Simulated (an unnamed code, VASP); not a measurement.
**Cu: VASP beside the unnamed code**

```xyz
4
Lattice="2.5562 0.0000 0.0000 -1.2781 2.2137 0.0000 0.0000 0.0000 8.3484" Properties=species:S:1:pos:R:3 pbc="T T T"
Cu    0.0000    0.0000    0.0000
Cu    0.0000    0.0000    4.1742
Cu    0.0000    1.4758    2.0871
Cu    1.2781    0.7379    6.2613
```

Alike in both runs: task relaxation of cell and atoms; functional LDA; k mesh 14 × 14 × 4; occupations fermi-dirac, width 0.1 eV; no spin polarisation.

```csv
,VASP,unnamed code
version,VASP 6.6.1,unnamed code
potentials or method,"VASP PAW LDA potentials, release 64 (Cu_sv_GW)","plane waves (420 eV) with PAW, scalar-relativistic"
plane-wave cutoff (eV),820,420
valence electrons in the cell,76,76
```

VASP gave:

```
relaxed volume (Å³/atom)                                                      : 10.90
relaxed length of the cell vector where the two differ most in proportion (Å) : 8.127
```

Question: Estimate the unnamed code's values.

Answer: Relaxed volume (Å³/atom): 10.90; relaxed length of the cell vector where the two differ most in proportion (Å): 8.129.

The unnamed code warns that its potentials were made for another functional, while VASP's fit it. LDA's correlation is that of Perdew and Zunger in VASP and of Perdew and Wang (1992) in the unnamed code.
